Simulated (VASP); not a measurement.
Write the native input for VASP 6.6.1 that does the following.

```yaml
Task: single point
Functional: LDA
Potentials_or_basis: VASP PAW LDA potentials, release 64 (Ba_sv)
Cutoff: 500 eV
k_mesh: 7 × 7 × 7
Occupations: fermi-dirac, width 0.15 eV
Spin: no spin polarisation
Dipole_correction: no
Further_INCAR_settings: ALGO = Normal; EDIFF = 1e-06; NBANDS = 11
```

The structure of Ba lies in POSCAR:

```
Ba
1.0
   -2.2528420000      2.2528420000      5.0671190000
    2.2528420000     -2.2528420000      5.0671190000
    2.2528420000      2.2528420000     -5.0671190000
Ba
1
Direct
    0.0000000000      0.0000000000      0.0000000000
```

One way to write it, as run:

INCAR

```
SYSTEM = Ba
PREC = Accurate ; ENCUT = 500
EDIFF = 1E-6 ; ISMEAR = -1
SIGMA = 0.15 ; LREAL = .False.
LASPH = .True. ; NELM = 120
ALGO = Normal ; ISIF = 2
LWAVE = .False. ; LCHARG = .False.
NBANDS = 11 ; GGA_COMPAT = .False.
```

KPOINTS

```
Automatic mesh
0
Gamma
  7 7 7
  0 0 0
```

Potentials or basis: VASP PAW LDA potentials, release 64 (Ba_sv).

Command:

```bash
$ cat potpaw_LDA.64/Ba_sv/POTCAR > POTCAR
$ mpirun -np 1 vasp_std > vasp.out
```

It gave:

* Pressure: -1.8 GPa
* Band gap on the k mesh: zero (bands 5 and 6 overlap by 0.08 eV)

Caveat: spin-orbit coupling is left out, which moves the levels of the heavy elements.

Wall time 43 s on 1 thread of Intel(R) Xeon(R) Platinum 8259CL CPU @ 2.50GHz (Skylake/Cascade Lake), on a shared host, peak memory 0.26 GiB.
